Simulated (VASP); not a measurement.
A run of VASP 6.6.1 is set up as follows.

File INCAR:

```
SYSTEM = CdSe
  PREC = Accurate
  ENCUT = 500
  EDIFF = 1E-6
  ISMEAR = -1
  SIGMA = 0.03
  LREAL = .False.
  LASPH = .True.
  NELM = 120
  ALGO = Normal
  ISIF = 2
  LWAVE = .False.
  LCHARG = .True.
  GGA = PS
  LELF = .True.
  LVHAR = .True.
  NBANDS = 16
  GGA_COMPAT = .False.
```

KPOINTS

```
regular mesh
0
Gamma
  7 7 7
  0 0 0
```

File POSCAR:

```
CdSe
1.0
    0.0000000000      3.0702711986      3.0702711986
    3.0702711986      0.0000000000      3.0702711986
    3.0702711986      3.0702711986      0.0000000000
Cd Se
1 1
Direct
    0.0000000000      0.0000000000      0.0000000000
    0.2500000000      0.2500000000      0.2500000000
```

Potentials or basis: VASP PAW PBE potentials, release 64 (Cd, Se).

Run with:

```bash
$ cat potpaw_PBE.64/Cd/POTCAR potpaw_PBE.64/Se/POTCAR > POTCAR
$ mpirun -np 1 vasp_std > vasp.out
```

Q: What does it give for the band gap on the k mesh?

A: 0.43 eV.

Q: What does it give for the pressure?

A: -1.1 GPa.

Caveat: semilocal functionals underestimate gaps, and a narrow one can read as zero; the PAW data sets were made with another functional, which shifts forces and pressure a little.

Timing: the PBEsol single point behind this (2 atoms in its input) needed 14 s of wall time on one MPI rank of AMD EPYC 7R13 (Zen 3). The host was shared with other jobs.
